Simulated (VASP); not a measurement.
# B17N15 (a cell with a defect) in VASP: further runs, part 2 of 2

VASP 6.6.1. Earlier steps stand in the parts before.

## (3) Single point, PBE, collinear spin

File INCAR:

```
ALGO     = Normal         # electronic algorithm
EDIFF    = 1E-6           # SCF threshold, eV
ENCUT    = 520            # plane-wave cutoff, eV
GGA      = PE             # functional
GGA_COMPAT= False        
ISIF     = 2              # what is computed and relaxed
ISMEAR   = -1             # smearing method
ISPIN    = 2              # spin polarisation
LASPH    = True           # aspherical terms in the spheres
LCHARG   = False          # write CHGCAR
LORBIT   = 11             # projections on sites
LREAL    = Auto         
LWAVE    = False          # write WAVECAR
MAGMOM   = 0 0 0 0.01 0.01 0.03 0 0 0.03 0.11 0 0 0 0 0.11 0 0.32 0.05 0.03 0.04 0.02 0.06 0.05 0.01 0.05 0.05 0.04 0.03 0.01 0.04 0.06 0.04 # initial moments
NBANDS   = 89             # bands
NELM     = 200            # most SCF steps
NUPDOWN  = 2.0            # fixed moment
PREC     = Accurate       # precision mode
SIGMA    = 0.01           # smearing width, eV
```

File KPOINTS:

```
k-points
0
Gamma
  1 1 1
```

File POSCAR:

```
B17N15
1.0
   -3.6241103844      3.6241103844     -3.6241103844
    3.6241103844      3.6241103844      3.6241103844
    3.6241103844     -3.6241103844     -3.6241103844
B N
17 15
Direct
   -0.0001409375     -0.0007352039      0.0004908423
   -0.0017927857      0.2458382597      0.7489169426
   -0.0020263805      0.4997105162      0.4987496146
    0.0026629005      0.7505773887      0.2519615081
    0.2494633643     -0.0026484512      0.7455361483
    0.2376621076      0.2555160679      0.4986959990
    0.2477813603      0.4959390158      0.2486080512
    0.2513983748      0.7477893768      0.0005160780
    0.5076929398     -0.0143805490      0.4988402458
    0.4985621439      0.2465290086      0.2296626158
    0.4981406671      0.4975411220     -0.0029894674
    0.4979336247      0.7460593486      0.7489121436
    0.7480182311     -0.0043003293      0.2486110037
    0.7496271983      0.2460389481     -0.0029766022
    0.7677229403      0.5155250520      0.7678424315
    0.7518291762      0.7458688782      0.4987656260
    0.4881848686      0.2360795536      0.4987379282
   -0.0058143238     -0.0044883671      0.2458443449
   -0.0013682484      0.2465254565     -0.0012541875
    0.0010059560      0.4981042345      0.7498203432
   -0.0004464883      0.7474422886      0.4987453896
    0.2471913187     -0.0049061481     -0.0045757854
    0.2471131175      0.2483917117      0.7515910135
    0.2433528250      0.5019188635      0.4987346101
    0.2476479099      0.7421541857      0.2458996442
    0.5005088919     -0.0050153080      0.7516379133
    0.4991541445      0.4978226785      0.2476923867
    0.4986315413      0.7465247481     -0.0012478393
    0.7540387080     -0.0087425455      0.4987666829
    0.7498935354      0.2470513858      0.2477345044
    0.7505169754      0.4983995487      0.0020714111
    0.7501814077      0.7488048254      0.7497724331
```

Potentials or basis: VASP PAW PBE potentials, release 64 (B, N).

Launch:

```
> cat potpaw_PBE.64/B/POTCAR potpaw_PBE.64/N/POTCAR > POTCAR
> mpirun -np 1 vasp_gam > vasp.out
```

OUTCAR:

```text
EDIFF = 1E-6
   ENCUT = 520
   GGA = PE
   ISIF = 2
   ISMEAR = -1
   ISPIN = 2
   LASPH = True
   LORBIT = 11
   LREAL = Auto
   NELM = 200
   NUPDOWN = 2.0
   PREC = Accurate

 ion  position               nearest neighbor table
   1  1.000  0.999  0.000-  19 1.56  18 1.56  32 1.57  22 1.57
   2  0.998  0.246  0.749-  23 1.55  19 1.57  29 1.57  20 1.58
   3  0.998  0.500  0.499-  24 1.54  21 1.55  30 1.57  20 1.57
   4  0.003  0.751  0.252-  21 1.56  18 1.57  25 1.57  31 1.58
   5  0.249  0.997  0.746-  21 1.56  26 1.57  23 1.57  22 1.58
   6  0.238  0.256  0.499-  24 1.54  18 1.58  23 1.58  17 1.62
[... 24 lines left out ...]
  31  0.751  0.498  0.002-  15 1.55  14 1.57  11 1.57   4 1.58
  32  0.750  0.749  0.750-  15 1.54   1 1.57  16 1.57  12 1.58

  LATTYP: Found a body centered cubic cell.
 ALAT       =     7.2482207688

  Lattice vectors:

 A1 = (  -3.6241103844,   3.6241103844,  -3.6241103844)
 A2 = (   3.6241103844,   3.6241103844,   3.6241103844)
 A3 = (   3.6241103844,  -3.6241103844,  -3.6241103844)

Analysis of symmetry for initial positions (statically):
=====================================================================
 Subroutine PRICEL returns:
 Original cell was already a primitive cell.

 Routine SETGRP: Setting up the symmetry group for a
 body centered cubic supercell.

 Subroutine GETGRP returns: Found  1 space group operations
 (whereof  1 operations were pure point group operations)
 out of a pool of 48 trial point group operations.

The static configuration has the point symmetry C_1 .

Analysis of symmetry for dynamics (positions and initial velocities):
=====================================================================
 Subroutine PRICEL returns:
 Original cell was already a primitive cell.

 Routine SETGRP: Setting up the symmetry group for a
 body centered cubic supercell.

 Subroutine GETGRP returns: Found  1 space group operations
 (whereof  1 operations were pure point group operations)
 out of a pool of 48 trial point group operations.

The dynamic configuration has the point symmetry C_1 .

Analysis of structural, dynamic, and magnetic symmetry:
=====================================================================
 Subroutine PRICEL returns:
 Original cell was already a primitive cell.

 Routine SETGRP: Setting up the symmetry group for a
 body centered cubic supercell.

 Subroutine GETGRP returns: Found  1 space group operations
 (whereof  1 operations were pure point group operations)
 out of a pool of 48 trial point group operations.

The overall configuration has the point symmetry C_1 .

 Subroutine INISYM returns: Found  1 space group operations
 (whereof  1 operations are pure point group operations),
 and found     1 'primitive' translations

----------------------------------------------------------------------------------------

                                     Primitive cell

  volume of cell :     190.3988

  direct lattice vectors                    reciprocal lattice vectors
    -3.624110384  3.624110384 -3.624110384     0.000000000  0.137964893 -0.137964893
[... 130 lines left out ...]
   POTIM  = 0.5000    time-step for ionic-motion
   TEBEG  =    0.0;   TEEND  =   0.0 temperature during run
   PSTRESS=    0.0 pullay stress
   NELECT =     126.0000    total number of electrons
   NUPDOWN=       2.0000    fix difference up-down
   EMIN   =  10.00;   EMAX   =-10.00  energy-range for DOS
   EFERMI =   0.00;   METHOD = LEGACY
   ISMEAR =    -1;   SIGMA  =   0.01  broadening in eV -4-tet -1-fermi 0-gaus
   EFERMI_NEDOS =   21; number of points for ismear=-14 and -15
   IALGO  =     38    algorithm
   IMIX   =      4    mixing-type and parameters
     AMIX     =   0.40;   BMIX     =  1.00
     AMIX_MAG =   1.60;   BMIX_MAG =  1.00
  volume/ion in A,a.u.               =       5.95        40.15
  Fermi-wavevector in a.u.,A,eV,Ry     =   1.426626  2.695933 27.691434  2.035263
  Thomas-Fermi vector in A             =   2.546883
   LORBIT       =     11    0 simple, 1 ext, 2 COOP (PROOUT), +10 PAW based schemes
   GGA     = PE    functional components
   LHFCALC =     F    Hartree Fock is set to
   AEXX    =    0.0000 exact exchange contribution
   IVDW    =     0    specifies the selected vdW correction
   LEPSILON=     F    determine dielectric tensor
   LRPA    =     F    only Hartree local field effects (RPA)
 spin polarized calculation
  energy-cutoff  :      520.00
  volume of cell :      190.40
 maximum number of plane-waves:      2545
 NGX is ok and might be reduce to    48

 number of electron     126.0000010 magnetization       1.9999986

 Free energy of the ion-electron system (eV)
  ---------------------------------------------------
  ext. energy  EPLUGINS =         0.00000000
  ---------------------------------------------------
  free energy    TOTEN  =      -267.47692428 eV

  energy without entropy =     -267.47692428  energy(sigma->0) =     -267.47692428

 E-fermi :   8.9597     XC(G=0): -12.7546

 val. band max:        8.6315003864   @ k =   0.0000   0.0000   0.0000
 cond. band min:       9.4206943496   @ k =   0.0000   0.0000   0.0000
 fundamental gap:      0.7891939633
 Fermi energy:         8.8485570800

 spin component 1

 k-point     1 :       0.0000    0.0000    0.0000
  band No.  band energies     occupation
      1     -12.9132      1.00000
      2      -9.5345      1.00000
      3      -9.4994      1.00000
      4      -9.4866      1.00000
      5      -9.4864      1.00000
      6      -9.4703      1.00000
[... 67 lines left out ...]
     74      16.6507      0.00000
     75      16.7424      0.00000
 Fermi energy:         8.9597447440

 spin component 2

 k-point     1 :       0.0000    0.0000    0.0000
  band No.  band energies     occupation
      1     -12.8529      1.00000
      2      -9.4592      1.00000
      3      -9.4552      1.00000
      4      -9.4474      1.00000
      5      -9.4307      1.00000
      6      -9.4158      1.00000
[... 67 lines left out ...]
     74      16.7704      0.00000
     75      16.7809      0.00000
 [bands above 75 left out]

------------------------ aborting loop because EDIFF is reached ----------------------------------------

  FORCE on cell =-STRESS in cart. coord.  units (eV):
  Direction    XX          YY          ZZ          XY          YZ          ZX
  --------------------------------------------------------------------------------------
  -------------------------------------------------------------------------------------
  Total       14.3039209     10.0296825     14.3558805     -0.0082426     -0.0011518      3.2455680
  in kB      120.3653376     84.3982665    120.8025702     -0.0693600     -0.0096918     27.3109656
  external PRESSURE =     108.5220581 kB  Pullay stress =       0.0000000 kB

 VOLUME and BASIS-vectors are now :
 -----------------------------------------------------------------------------
  energy-cutoff  :      520.00
  volume of cell :      190.40
      direct lattice vectors                 reciprocal lattice vectors
    -3.624110384  3.624110384 -3.624110384     0.000000000  0.137964893 -0.137964893
     3.624110384  3.624110384  3.624110384     0.137964893  0.137964893  0.000000000
     3.624110384 -3.624110384 -3.624110384     0.137964893  0.000000000 -0.137964893

 POSITION                                       TOTAL-FORCE (eV/Angst)
 -----------------------------------------------------------------------------------
     -0.00037      7.24327     -0.00393         0.015263      0.026179     -0.030867
     -0.01251      1.79440     -5.44083         0.088298     -0.053189      0.057985
      0.00176      3.62025     -3.61328         0.014908      0.073555      0.012930
      3.62366      1.81669      1.79739         0.060534      0.132113     -0.063448
      5.41233      1.81669      0.00852        -0.061267      0.131838      0.062345
      1.87203     -0.02000     -1.74262        -0.207304      0.244674     -0.204532
[... 24 lines left out ...]
     -0.90619      4.51870     -0.92121        -0.055517     -0.109015      0.054351
      2.71227      2.71523     -2.72225        -0.049981     -0.125567     -0.014994
 -----------------------------------------------------------------------------------
    total drift:                                0.008817      0.006418      0.003161

  FREE ENERGIE OF THE ION-ELECTRON SYSTEM (eV)
  ---------------------------------------------------
  free  energy   TOTEN  =      -267.4769242796 eV

  energy  without entropy=     -267.4769242796  energy(sigma->0) =     -267.47692428

 total charge

# of ion       s       p       d       tot
------------------------------------------
    1        0.676   1.358   0.000   2.034
    2        0.676   1.358   0.000   2.034
    3        0.678   1.379   0.000   2.057
    4        0.673   1.348   0.000   2.021
    5        0.673   1.348   0.000   2.021
    6        0.698   1.427   0.000   2.125
[... 24 lines left out ...]
   31        1.208   2.761   0.000   3.968
   32        1.206   2.768   0.000   3.974
--------------------------------------------------
tot         29.767  65.019   0.000  94.785

 magnetization (x)

# of ion       s       p       d       tot
------------------------------------------
    1        0.001   0.005   0.000   0.006
    2       -0.000   0.005   0.000   0.004
    3        0.000  -0.002   0.000  -0.001
    4        0.001   0.007   0.000   0.008
    5        0.001   0.007   0.000   0.008
    6        0.004   0.041   0.000   0.044
[... 24 lines left out ...]
   31        0.002   0.060   0.000   0.063
   32        0.002   0.042   0.000   0.044
--------------------------------------------------
tot          0.095   1.503   0.000   1.598
```

Run time: 1.7 min. Hardware: 1 thread of Intel Xeon 8481C, shared host; peak memory 0.38 GiB.

What came out:

| Quantity | Value |
| --- | --- |
| Free energy | -267.4769 eV |
| Pressure | 10.9 GPa |
| Largest force | 0.381 eV/Å |
| Net moment | 2.00 μB per cell |
| Site moments | B +0.01, +0.00, -0.00, +0.04, +0.18, +0.50 (each value once); N +0.05, +0.03, +0.04, +0.02, +0.06, +0.01 (each value once) μB |
| Valence electrons inside the program's atomic spheres | B 2.03, 2.06, 2.02, 2.12, 2.07, 2.25 (each value once); N 3.97, 3.99, 4.00 (each value once) |

Forces on the atoms (eV/Å):
```
B    0.015  0.026 -0.031
B    0.088 -0.053  0.058
B    0.015  0.074  0.013
B    0.061  0.132 -0.063
B   -0.061  0.132  0.062
B   -0.207  0.245 -0.205
B   -0.092 -0.052 -0.056
B    0.031  0.025 -0.017
B    0.204  0.246  0.208
B    0.207 -0.160 -0.211
B   -0.034  0.024  0.020
B   -0.058 -0.053 -0.090
B    0.053 -0.055  0.090
B   -0.018  0.024  0.031
B   -0.207 -0.158  0.214
B   -0.014  0.074 -0.013
B    0.001  0.100 -0.002
N   -0.167  0.067 -0.008
N    0.002 -0.009 -0.001
N    0.015 -0.127  0.052
N    0.002 -0.037  0.000
N    0.057 -0.111 -0.055
N   -0.004  0.065 -0.171
N    0.047 -0.029  0.047
N    0.007  0.066  0.169
N    0.169  0.066  0.003
N   -0.012 -0.127 -0.049
N    0.001 -0.008 -0.001
N   -0.046 -0.027 -0.049
N    0.050 -0.123  0.015
N   -0.056 -0.109  0.054
N   -0.050 -0.126 -0.015
```

Stress tensor (GPa, compression positive):
```
12.04 -0.01  2.73
-0.01  8.44  0.00
 2.73  0.00 12.08
```

Caveat: the k points lie up to 1.23 Å⁻¹ apart, too coarse for converged energies, forces and pressures; the total moment is fixed, so each spin has its own Fermi level and the state may be an excited one.

## (4) Single point, PBE, collinear spin

File INCAR:

```
PREC = Accurate ; ENCUT = 520
EDIFF = 1E-6 ; ISMEAR = -1
SIGMA = 0.01 ; LREAL = Auto
LASPH = T ; NELM = 200
ALGO = Normal ; ISIF = 2
LWAVE = F ; LCHARG = F
ISPIN = 2 ; MAGMOM = 0 0 0 0 0.01 0.01 0 0 0.01 0.14 0.01 0 0 0.01 0.01 0 0.16 0 0.01 0 0.01 0.02 0.03 0 0 0.03 0.02 0.01 0 0.03 0.03 0
LORBIT = 11 ; NUPDOWN = 1.0
GGA = PE ; NBANDS = 89
NELECT = 127.0 ; GGA_COMPAT = F
```

File KPOINTS:

```
Automatic mesh
0
Gamma
  1 1 1
  0.25 0.25 0.25
```

File POSCAR:

```
B17N15
1.0
   -3.6241103844      3.6241103844     -3.6241103844
    3.6241103844      3.6241103844      3.6241103844
    3.6241103844     -3.6241103844     -3.6241103844
B N
17 15
Direct
    0.0000915470      0.0015794433      0.0010046450
   -0.0002043327      0.2500139820      0.7497323948
    0.0015191713      0.5023496002      0.5018120904
    0.0019599982      0.7510878384      0.2508917029
    0.2511461674      0.0002657058      0.7486730418
    0.2401850355      0.2499702284      0.4945319140
    0.2485172490      0.4984183634      0.2494229683
    0.2525291123      0.7493669517      0.0011500097
    0.5009156133     -0.0104579450      0.4950241346
    0.5006382038      0.2501393529      0.2379707851
    0.5008889837      0.4997852367     -0.0015943975
    0.5008876222      0.7489079619      0.7498401459
    0.7491334116     -0.0023276674      0.2494667868
    0.7505283849      0.2500130391     -0.0015700696
    0.7614659085      0.5105236747      0.7553998620
    0.7531723794      0.7506772211      0.5017872910
    0.5009575858      0.2499146766      0.5138292609
   -0.0075732467     -0.0031714203      0.2460170310
    0.0001343240      0.2500097688      0.0003458426
    0.0093020325      0.5052522439      0.7544721593
    0.0015716576      0.7507220540      0.5010901840
    0.2498667533     -0.0009105689     -0.0012530817
    0.2480504466      0.2500067067      0.7530778253
    0.2456330699      0.5031261755      0.4991846656
    0.2477106353      0.7416718524      0.2461147253
    0.5008521345     -0.0029757097      0.7532823077
    0.5008082834      0.5009947120      0.2496375976
    0.5008610169      0.7492990828      0.0003809630
    0.7540372317     -0.0052037593      0.4992530274
    0.7516842746      0.2500242854      0.2497843741
    0.7537867413      0.5029350365      0.0061490417
    0.7560531535      0.7583135688      0.7544237754
```

Launch:

```
> cat potpaw_PBE.64/B/POTCAR potpaw_PBE.64/N/POTCAR > POTCAR
> mpirun -np 1 vasp_std > vasp.out
```

It took 2.8 min on 1 thread of Intel Xeon 8481C, shared host; peak memory 0.39 GiB.

Results (log left out):

```yaml
Free_energy: -260.4209 eV
Largest_force: 0.022 eV/Å
Net_moment: 1.00 μB per cell
Site_moments: B +0.00, +0.01, +0.02, +0.22, +0.25 (each value once); N +0.00, +0.01, +0.03, +0.04 (each value once) μB
Valence_electrons_inside_the_program's_atomic_spheres: B 2.07, 2.04, 2.05, 2.12, 2.13, 2.43 (each value once); N 4.00, 3.98, 3.97 (each value once)
```

Forces on the atoms (eV/Å):
```
B    0.006  0.008 -0.011
B    0.002 -0.004  0.001
B   -0.004 -0.007  0.006
B    0.003  0.002  0.001
B    0.003  0.000 -0.001
B    0.003 -0.007 -0.016
B   -0.005 -0.004 -0.010
B    0.007  0.005 -0.001
B    0.006 -0.013 -0.015
B    0.008 -0.013 -0.015
B   -0.003 -0.004 -0.001
B   -0.003 -0.002  0.004
B    0.009  0.003  0.003
B    0.000 -0.003 -0.003
B    0.004 -0.014 -0.011
B   -0.003 -0.004  0.002
B    0.005  0.009  0.013
N   -0.004  0.004 -0.004
N   -0.002 -0.001  0.003
N   -0.002 -0.008  0.004
N   -0.002  0.002  0.001
N   -0.008 -0.001  0.008
N   -0.002  0.003  0.001
N    0.002  0.007 -0.001
N    0.004  0.005  0.007
N   -0.007  0.012  0.009
N    0.001  0.009  0.008
N   -0.002  0.000  0.002
N    0.005  0.002  0.001
N   -0.010  0.013 -0.003
N   -0.010  0.005  0.010
N   -0.003 -0.004  0.009
```

Caveat: the k points lie up to 1.23 Å⁻¹ apart, too coarse for converged energies, forces and pressures; the cell carries a net charge on a neutralising background, which shifts energy and pressure; the cell is charged against a uniform background, so pressure and absolute levels hang on convention; the total moment is fixed, so each spin has its own Fermi level and the state may be an excited one.
